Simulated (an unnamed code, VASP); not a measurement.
Two plane-wave programs on CuO

INCAR

```
SYSTEM = CuO
PREC     = Accurate       ! precision mode
ENCUT    = 520            ! plane-wave cutoff, eV
EDIFF    = 1E-6           ! SCF threshold, eV
ISMEAR   = -1             ! smearing method
SIGMA    = 0.05           ! smearing width, eV
LREAL    = .FALSE.        ! projectors in reciprocal space
LASPH    = .TRUE.         ! aspherical terms in the spheres
NELM     = 80             ! most SCF steps
ALGO     = Normal         ! electronic algorithm
ISIF     = 2              ! what is computed and relaxed
LWAVE    = .FALSE.        ! write WAVECAR
LCHARG   = .FALSE.        ! write CHGCAR
GGA      = PS             ! functional
NBANDS   = 25             ! bands
```

KPOINTS

```
regular mesh
0
G
  16 16 8
  0 0 0
```

File POSCAR:

```
CuO
1.0
    2.3446500000     -1.7134000000      0.0000000000
    2.3446500000      1.7134000000      0.0000000000
   -0.8605500000      0.0000000000      5.0594400000
Cu O
2 2
Direct
    0.0032000000      0.4968000000      0.0000000000
    0.4968000000      0.0032000000      0.5000000000
    0.5714000000      0.4056000000      0.2537000000
    0.4056000000      0.5714000000      0.7537000000
```

Input for the unnamed code:

```yaml
crystal:
  lattice:
    - [2.34465, -1.7134, 0.0]
    - [2.34465, 1.7134, 0.0]
    - [-0.86055, 0.0, 5.05944]
  atoms:
    - { symbol: Cu, position: [0.0032, 0.4968, 0.0] }
    - { symbol: Cu, position: [0.4968, 0.0032, 0.5] }
    - { symbol: O, position: [0.5714, 0.4056, 0.2537] }
    - { symbol: O, position: [0.4056, 0.5714, 0.7537] }
basis:
  ecutwfc: 420
kpoints:
  mp_grid: { grid: [16, 16, 8] }
hamiltonian:
  xc: pbesol
scf:
  occupations: { method: fermi_dirac, width: 0.05 }
output:
  forces: true
  stress: true
  eigenvalues: true
```

Alike in both runs: task single point; functional PBEsol; k mesh 16 × 16 × 8; occupations fermi-dirac, width 0.05 eV; no spin polarisation.

```csv
,VASP,unnamed code
version,VASP 6.6.1,unnamed code
potentials or method,"VASP PAW PBE potentials, release 64 (Cu, O)","scalar-relativistic, plane waves, PAW"
plane-wave cutoff (eV),520,420
valence electrons in the cell,34,50
```

The unnamed code gave:

```
gap on the k mesh at the Fermi level (eV)                     : none
pressure (GPa)                                                : -2.7
traceless stress, the component that is largest in VASP (GPa) : 2.26
rms of the force components (eV/Å)                            : 0.425
```

Question: What did VASP give for the same quantities?

Answer: gap on the k mesh at the Fermi level (eV): none; pressure (GPa): -2.0; traceless stress, the component that is largest in VASP (GPa): 1.89; rms of the force components (eV/Å): 0.432.

VASP's potentials were made for PBE, not for PBEsol. Atom by atom the forces differ by 0.022 eV/Å (rms over components). A gap of «none» marks a metal or a gap that the smearing closes. With one functional, cell and mesh, what is left measures potentials, basis and numerics. VASP's potentials hold 34 valence electrons a cell and the unnamed code's 50, so a difference there can come from the potentials and not from the codes.

Time and hardware:

|  | unnamed code | VASP |
| --- | --- | --- |
| wall time | 53 s | not given |
| run on | 1 thread | 1 core |
| processor | Intel Xeon at 2.7 GHz | Intel Xeon 6975P-C (Granite Rapids) |
| launch command | `dft run input.yaml --threads 1 --pin off --max-ram 2560MiB --backend cpu --events-out ev --progress --plain --runs-dir out` | `mpirun -np 1 vasp_std > vasp.out` |

Each time is that of a single run on a host shared with other jobs, which can slow it. A run may also have computed things that aren't shown. The unnamed code was a development build.
